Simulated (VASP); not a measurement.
# GeW in VASP: notebook

GeW is run at these levels: PBE; tasks: single point.

All numbers are computed with VASP 6.6.1; they aren't measurements. Logs are shortened: lines on timing, memory, paths and dates and some standing lists are left out, and cuts for length are marked.

## 1. The cell of the first run

The structure is cubic, space group Pm-3m (No. 221). The conventional cell has a = 3.137 Å, b = 3.137 Å, c = 3.137 Å, α = 90.00°, β = 90.00°, γ = 90.00°. Within 3.6 Å of Ge (site symmetry m-3m) lie 8 W at 2.72 Å and 6 Ge at 3.14 Å. Within 3.6 Å of W (site symmetry m-3m) lie 8 Ge at 2.72 Å and 6 W at 3.14 Å.

The cell was generated, and may not be a known phase.

## 2. Single point, PBE

The input, INCAR:

```
ALGO = Normal
EDIFF = 1E-6
ENCUT = 500
GGA = PE
GGA_COMPAT = F
ISIF = 2
ISMEAR = 0
LASPH = T
LCHARG = F
LREAL = F
LWAVE = F
NBANDS = 21
NELM = 120
PREC = Accurate
SIGMA = 0.2
```

The input, KPOINTS:

```
k-points
0
Gamma
  6 6 6
```

The input, POSCAR:

```
GeW
1.0
    3.1372475957      0.0000000000      0.0000000000
    0.0000000000      3.1372475957      0.0000000000
    0.0000000000      0.0000000000      3.1372475957
Ge W
1 1
Direct
    0.0000000000      0.0000000000      0.0000000000
    0.5000000000      0.5000000000      0.5000000000
```

Potentials or basis: VASP PAW PBE potentials, release 64 (Ge_d, W_sv).

On the command line:

```bash
$ cat potpaw_PBE.64/Ge_d/POTCAR potpaw_PBE.64/W_sv/POTCAR > POTCAR
$ mpirun -np 1 vasp_std > vasp.out
```

OUTCAR:

```text
EDIFF = 1E-6
   ENCUT = 500
   GGA = PE
   ISIF = 2
   ISMEAR = 0
   LASPH = T
   LREAL = F
   NELM = 120
   PREC = Accurate

 ion  position               nearest neighbor table
   1  0.000  0.000  0.000-   2 2.72   2 2.72   2 2.72   2 2.72   2 2.72   2 2.72   2 2.72   2 2.72

   2  0.500  0.500  0.500-   1 2.72   1 2.72   1 2.72   1 2.72   1 2.72   1 2.72   1 2.72   1 2.72

  LATTYP: Found a simple cubic cell.
 ALAT       =     3.1372475957

  Lattice vectors:

 A1 = (   3.1372475957,   0.0000000000,   0.0000000000)
 A2 = (   0.0000000000,   3.1372475957,   0.0000000000)
 A3 = (   0.0000000000,   0.0000000000,   3.1372475957)

Analysis of symmetry for initial positions (statically):
=====================================================================
 Subroutine PRICEL returns:
 Original cell was already a primitive cell.

 Routine SETGRP: Setting up the symmetry group for a
 simple cubic supercell.

 Subroutine GETGRP returns: Found 48 space group operations
 (whereof 48 operations were pure point group operations)
 out of a pool of 48 trial point group operations.

The static configuration has the point symmetry O_h .

Analysis of symmetry for dynamics (positions and initial velocities):
=====================================================================
 Subroutine PRICEL returns:
 Original cell was already a primitive cell.

 Routine SETGRP: Setting up the symmetry group for a
 simple cubic supercell.

 Subroutine GETGRP returns: Found 48 space group operations
 (whereof 48 operations were pure point group operations)
 out of a pool of 48 trial point group operations.

The dynamic configuration has the point symmetry O_h .

 Subroutine INISYM returns: Found 48 space group operations
 (whereof 48 operations are pure point group operations),
 and found     1 'primitive' translations

----------------------------------------------------------------------------------------

                                     Primitive cell

  volume of cell :      30.8778

  direct lattice vectors                    reciprocal lattice vectors
     3.137247596  0.000000000  0.000000000     0.318750742  0.000000000  0.000000000
     0.000000000  3.137247596  0.000000000     0.000000000  0.318750742  0.000000000
     0.000000000  0.000000000  3.137247596     0.000000000  0.000000000  0.318750742

  length of vectors
     3.137247596  3.137247596  3.137247596     0.318750742  0.318750742  0.318750742

  position of ions in fractional coordinates (direct lattice)
     0.000000000  0.000000000  0.000000000
     0.500000000  0.500000000  0.500000000

  ion indices of the primitive-cell ions
   primitive index   ion index
                 1           1
                 2           2

----------------------------------------------------------------------------------------

 KPOINTS: k-points

Automatic generation of k-mesh.
 Grid dimensions read from file:
 generate k-points for:    6    6    6

 Generating k-lattice:

  Cartesian coordinates                     Fractional coordinates (reciprocal lattice)
     0.053125124  0.000000000  0.000000000     0.166666667  0.000000000  0.000000000
     0.000000000  0.053125124  0.000000000     0.000000000  0.166666667  0.000000000
     0.000000000  0.000000000  0.053125124     0.000000000  0.000000000  0.166666667

  Length of vectors
     0.053125124  0.053125124  0.053125124

  Shift w.r.t. Gamma in fractional coordinates (k-lattice)
     0.000000000  0.000000000  0.000000000

 Subroutine IBZKPT returns following result:
 ===========================================

 Found     20 irreducible k-points:

 Following reciprocal coordinates:
            Coordinates               Weight
  0.000000  0.000000  0.000000      1.000000
  0.166667  0.000000  0.000000      6.000000
  0.333333  0.000000  0.000000      6.000000
  0.500000  0.000000  0.000000      3.000000
  0.166667  0.166667  0.000000     12.000000
  0.333333  0.166667  0.000000     24.000000
[... 12 lines left out ...]
  0.500000  0.500000  0.333333      6.000000
  0.500000  0.500000  0.500000      1.000000
   k-points           NKPTS =     20   k-points in BZ     NKDIM =     20   number of bands    NBANDS=     21
   number of dos      NEDOS =    301   number of ions     NIONS =      2
   total plane-waves  NPLWV =  13824
   dimension x,y,z NGX =    24 NGY =   24 NGZ =   24
   dimension x,y,z NGXF=    48 NGYF=   48 NGZF=   48
   ions per type =               1   1
   NGX,Y,Z   is equivalent  to a cutoff of  12.72, 12.72, 12.72 a.u.
   NGXF,Y,Z  is equivalent  to a cutoff of  25.44, 25.44, 25.44 a.u.
 SYSTEM =  unknown system
   PREC   = accura    normal or accurate (medium, high low for compatibility)
   ISTART =      0    job   : 0-new  1-cont  2-samecut
   ICHARG =      2    charge: 1-file 2-atom 10-const
   ISPIN  =      1    spin polarized calculation?
   LNONCOLLINEAR =      F non collinear calculations
   LSORBIT =      F    spin-orbit coupling
   LASPH  =      T    aspherical Exc in radial PAW
   ENCUT  =  500.0 eV  36.75 Ry    6.06 a.u.   5.72  5.72  5.72*2*pi/ulx,y,z
   NELM   =    120;   NELMIN=  2; NELMDL= -5     # of ELM steps
   EDIFF  = 0.1E-05   stopping-criterion for ELM
   LREAL  =      F    real-space projection
   EDIFFG = 0.1E-04   stopping-criterion for IOM
   NSW    =      0    number of steps for IOM
   IBRION =     -1    ionic relax: 0-MD 1-quasi-New 2-CG
   NFREE  =      0    steps in history (QN), initial steepest desc. (CG)
   ISIF   =      2    stress and relaxation
   ISYM   =      2    0-nonsym 1-usesym 2-fastsym
   POTIM  = 0.5000    time-step for ionic-motion
   TEBEG  =    0.0;   TEEND  =   0.0 temperature during run
   PSTRESS=    0.0 pullay stress
   NELECT =      28.0000    total number of electrons
   NUPDOWN=      -1.0000    fix difference up-down
   EMIN   =  10.00;   EMAX   =-10.00  energy-range for DOS
   EFERMI =   0.00;   METHOD = LEGACY
   ISMEAR =     0;   SIGMA  =   0.20  broadening in eV -4-tet -1-fermi 0-gaus
   EFERMI_NEDOS =   21; number of points for ismear=-14 and -15
   IALGO  =     38    algorithm
   IMIX   =      4    mixing-type and parameters
     AMIX     =   0.40;   BMIX     =  1.00
     AMIX_MAG =   1.60;   BMIX_MAG =  1.00
  volume/ion in A,a.u.               =      15.44       104.19
  Fermi-wavevector in a.u.,A,eV,Ry     =   1.584572  2.994407 34.162450  2.510869
  Thomas-Fermi vector in A             =   2.684169
   LORBIT       =      0    0 simple, 1 ext, 2 COOP (PROOUT), +10 PAW based schemes
   GGA     = PE    functional components
   LHFCALC =     F    Hartree Fock is set to
   AEXX    =    0.0000 exact exchange contribution
   IVDW    =     0    specifies the selected vdW correction
   LEPSILON=     F    determine dielectric tensor
   LRPA    =     F    only Hartree local field effects (RPA)
 non-spin polarized calculation
 Gauss-broadening in eV      SIGMA  =   0.20
  energy-cutoff  :      500.00
  volume of cell :       30.88
 maximum number of plane-waves:       804
 NGX is ok and might be reduce to    24
   NGX = 11   NGY = 11   NGZ = 11

 number of electron      28.0000031 magnetization

 Free energy of the ion-electron system (eV)
  ---------------------------------------------------
  ext. energy  EPLUGINS =         0.00000000
  ---------------------------------------------------
  free energy    TOTEN  =       -16.57454362 eV

  energy without entropy =      -16.50864227  energy(sigma->0) =      -16.54159294

 E-fermi :  10.2899     XC(G=0): -13.0962

 val. band max:       10.2898790304   @ k =   0.5000   0.3333   0.1667
 cond. band min:      10.3343937038   @ k =   0.5000   0.3333   0.1667
 fundamental gap:      0.0445146735
 Fermi energy:        10.2899351855

 k-point     1 :       0.0000    0.0000    0.0000
  band No.  band energies     occupation
      1     -63.7636      2.00000
      2     -27.8811      2.00000
      3     -27.8811      2.00000
      4     -27.8811      2.00000
      5     -14.1491      2.00000
      6     -14.1491      2.00000
[... 13 lines left out ...]
     20      22.2190      0.00000
     21      22.2190      0.00000

 k-point     2 :       0.1667    0.0000    0.0000
  band No.  band energies     occupation
      1     -63.7611      2.00000
      2     -27.9476      2.00000
      3     -27.8758      2.00000
      4     -27.8758      2.00000
      5     -14.1473      2.00000
      6     -14.1317      2.00000
[... 13 lines left out ...]
     20      20.3677      0.00000
     21      23.7073      0.00000

 k-point     3 :       0.3333    0.0000    0.0000
  band No.  band energies     occupation
      1     -63.7561      2.00000
      2     -28.0782      2.00000
      3     -27.8650      2.00000
      4     -27.8650      2.00000
      5     -14.1439      2.00000
      6     -14.1073      2.00000
[... 13 lines left out ...]
     20      19.5178      0.00000
     21      23.4057      0.00000

 k-point     4 :       0.5000    0.0000    0.0000
  band No.  band energies     occupation
      1     -63.7536      2.00000
      2     -28.1425      2.00000
      3     -27.8596      2.00000
      4     -27.8596      2.00000
      5     -14.1421      2.00000
      6     -14.1097      2.00000
[... 13 lines left out ...]
     20      19.4141      0.00000
     21      20.6175      0.00000

 k-point     5 :       0.1667    0.1667    0.0000
  band No.  band energies     occupation
      1     -63.7586      2.00000
      2     -27.9444      2.00000
      3     -27.9381      2.00000
      4     -27.8702      2.00000
      5     -14.1383      2.00000
      6     -14.1223      2.00000
[... 13 lines left out ...]
     20      21.8143      0.00000
     21      23.0270      0.00000

 k-point     6 :       0.3333    0.1667    0.0000
  band No.  band energies     occupation
      1     -63.7536      2.00000
      2     -28.0701      2.00000
      3     -27.9284      2.00000
      4     -27.8591      2.00000
      5     -14.1330      2.00000
      6     -14.1157      2.00000
[... 13 lines left out ...]
     20      20.9917      0.00000
     21      22.4085      0.00000

 k-point     7 :       0.5000    0.1667    0.0000
  band No.  band energies     occupation
      1     -63.7511      2.00000
      2     -28.1334      2.00000
      3     -27.9221      2.00000
      4     -27.8535      2.00000
      5     -14.1314      2.00000
      6     -14.1201      2.00000
[... 13 lines left out ...]
     20      18.5233      0.00000
     21      22.0947      0.00000
[... 195 lines left out ...]
      1     -63.7411      2.00000
      2     -28.0990      2.00000
      3     -28.0990      2.00000
      4     -27.8969      2.00000
      5     -14.1439      2.00000
      6     -14.1232      2.00000
[... 13 lines left out ...]
     20      21.1721      0.00000
     21      21.1721      0.00000

 k-point    17 :       0.3333    0.3333    0.3333
  band No.  band energies     occupation
      1     -63.7412      2.00000
      2     -28.0352      2.00000
      3     -28.0307      2.00000
      4     -28.0307      2.00000
      5     -14.1327      2.00000
      6     -14.1207      2.00000
[... 13 lines left out ...]
     20      20.3772      0.00000
     21      20.3772      0.00000

 k-point    18 :       0.5000    0.3333    0.3333
  band No.  band energies     occupation
      1     -63.7387      2.00000
      2     -28.0926      2.00000
      3     -28.0261      2.00000
      4     -28.0241      2.00000
      5     -14.1347      2.00000
      6     -14.1224      2.00000
[... 13 lines left out ...]
     20      18.2437      0.00000
     21      20.2414      0.00000

 k-point    19 :       0.5000    0.5000    0.3333
  band No.  band energies     occupation
      1     -63.7362      2.00000
      2     -28.0851      2.00000
      3     -28.0851      2.00000
      4     -28.0184      2.00000
      5     -14.1313      2.00000
      6     -14.1246      2.00000
[... 13 lines left out ...]
     20      19.5819      0.00000
     21      19.5819      0.00000

 k-point    20 :       0.5000    0.5000    0.5000
  band No.  band energies     occupation
      1     -63.7336      2.00000
      2     -28.0781      2.00000
      3     -28.0781      2.00000
      4     -28.0781      2.00000
      5     -14.1251      2.00000
      6     -14.1251      2.00000
[... 13 lines left out ...]
     20      18.4839      0.00000
     21      18.4839      0.00000

------------------------ aborting loop because EDIFF is reached ----------------------------------------

  FORCE on cell =-STRESS in cart. coord.  units (eV):
  Direction    XX          YY          ZZ          XY          YZ          ZX
  --------------------------------------------------------------------------------------
  -------------------------------------------------------------------------------------
  Total        0.0473959      0.0473959      0.0473959      0.0000000     -0.0000000     -0.0000000
  in kB        2.4592628      2.4592628      2.4592628      0.0000000     -0.0000000     -0.0000000
  external PRESSURE =       2.4592628 kB  Pullay stress =       0.0000000 kB

 VOLUME and BASIS-vectors are now :
 -----------------------------------------------------------------------------
  energy-cutoff  :      500.00
  volume of cell :       30.88
      direct lattice vectors                 reciprocal lattice vectors
     3.137247596  0.000000000  0.000000000     0.318750742  0.000000000  0.000000000
     0.000000000  3.137247596  0.000000000     0.000000000  0.318750742  0.000000000
     0.000000000  0.000000000  3.137247596     0.000000000  0.000000000  0.318750742

 POSITION                                       TOTAL-FORCE (eV/Angst)
 -----------------------------------------------------------------------------------
      0.00000      0.00000      0.00000         0.000000      0.000000      0.000000
      1.56862      1.56862      1.56862         0.000000      0.000000      0.000000
 -----------------------------------------------------------------------------------
    total drift:                                0.000000      0.000000     -0.000000

  FREE ENERGIE OF THE ION-ELECTRON SYSTEM (eV)
  ---------------------------------------------------
  free  energy   TOTEN  =       -16.5745436184 eV

  energy  without entropy=      -16.5086422660  energy(sigma->0) =      -16.54159294
```

Run time: 8.6 s. Hardware: 1 thread of AMD EPYC 7R13 (Zen 3), shared host; peak memory 0.11 GiB.

What came out:

```yaml
Free_energy: -16.5745 eV
Pressure: 0.2 GPa
Band_gap_on_the_k_mesh: zero (bands 14 and 15 overlap by 3.90 eV)
```

Caveat: spin-orbit coupling is left out, which moves the levels of the heavy elements.

## 3. Single point, PBE

INCAR, as its differences from that of step 2:

```diff
@@ -8,4 +8,6 @@
 LASPH = T
-LCHARG = F
+LCHARG = T
+LELF = T
 LREAL = F
+LVHAR = T
 LWAVE = F
```

KPOINTS is that of step 2.

The input, POSCAR:

```
GeW
1.0
    3.1372071158      0.0000000000      0.0000000000
    0.0000000000      3.1372071158      0.0000000000
    0.0000000000      0.0000000000      3.1372071158
Ge W
1 1
Direct
    0.5000000000      0.5000000000      0.5000000000
    0.0000000000      0.0000000000      0.0000000000
```

Potentials or basis: VASP PAW PBE potentials, release 64 (Ge_d, W_sv).

On the command line:

```bash
$ cat potpaw_PBE.64/Ge_d/POTCAR potpaw_PBE.64/W_sv/POTCAR > POTCAR
$ mpirun -np 1 vasp_std > vasp.out
```

Wall time 10 s (1 thread of AMD EPYC 7R13 (Zen 3), shared host); peak memory 0.11 GiB.

The run converged. Its results:

| Property | Result |
| --- | --- |
| Free energy | -16.5745 eV |
| Pressure | 0.2 GPa |
| Band gap on the k mesh | zero (bands 14 and 15 overlap by 3.90 eV) |

Levels at points of the mesh, in eV from the Fermi level:
```csv
k point,band 10,band 11,band 12,band 13,band 14,band 15,band 16,band 17,band 18,band 19
"(0.00, 0.00, 0.00)",-12.98,-3.31,-3.31,1.53,1.53,1.53,2.18,2.18,2.18,6.76
"(0.50, 0.00, 0.00)",-9.56,-7.85,-2.53,-1.87,-1.87,1.77,3.29,6.96,8.86,9.12
"(0.50, 0.50, 0.00)",-9.26,-3.72,-3.72,-3.36,-0.25,-0.25,3.35,3.69,5.02,5.03
"(0.50, 0.50, 0.50)",-5.83,-5.83,-5.83,-5.31,3.50,3.50,3.53,3.53,3.53,7.87
```

Caveat: spin-orbit coupling is left out, which moves the levels of the heavy elements.

## 4. Single point, PBE

The input, INCAR:

```
PREC = Accurate ; ENCUT = 500
EDIFF = 1E-6 ; ISMEAR = 0
SIGMA = 0.2 ; LREAL = False
LASPH = True ; NELM = 120
ALGO = Normal ; ISIF = 2
LWAVE = False ; LCHARG = True
GGA = PE ; LELF = True
LVHAR = True ; NBANDS = 21
GGA_COMPAT = False
```

The input, KPOINTS:

```
Automatic mesh
0
Gamma
  6 6 6
```

The input, POSCAR:

```
GeW
1.0
    2.2166505326      1.2797837817      1.8141174001
   -2.2166505326      1.2797837817      1.8141174001
    0.0000000000     -2.5595675634      1.8141174001
Ge W
1 1
Direct
    0.5000000000      0.5000000000      0.5000000000
    0.0000000000      0.0000000000      0.0000000000
```

On the command line:

```bash
$ cat potpaw_PBE.64/Ge_d/POTCAR potpaw_PBE.64/W_sv/POTCAR > POTCAR
$ mpirun -np 1 vasp_std > vasp.out
```

Run time: 14 s. Hardware: 1 thread of AMD EPYC 7R13 (Zen 3), shared host; peak memory 0.12 GiB.

Results (log left out):

```yaml
Free_energy: -16.5745 eV
Pressure: 0.2 GPa
Band_gap_on_the_k_mesh: zero (bands 14 and 15 overlap by 3.92 eV)
```

Stress tensor (GPa, compression positive):
```
0.33 0.00 0.00
0.00 0.33 0.00
0.00 0.00 0.08
```

Levels at points of the mesh, in eV from the Fermi level:
```tsv
k point	band 11	band 12	band 13	band 14	band 15	band 16	band 17	band 18
(0.00, 0.00, 0.00)	-3.31	-3.31	1.53	1.53	1.54	2.18	2.18	2.18
(0.50, 0.00, 0.00)	-7.85	-2.53	-1.88	-1.86	1.77	3.29	6.96	8.86
(0.50, 0.50, 0.00)	-3.73	-3.71	-3.36	-0.25	-0.24	3.35	3.69	5.02
(0.50, 0.50, 0.50)	-5.83	-5.83	-5.31	3.50	3.50	3.51	3.55	3.55
```

Caveat: spin-orbit coupling is left out, which moves the levels of the heavy elements.

The gap in the log of VASP goes by the Fermi energy; the results here count the filled bands.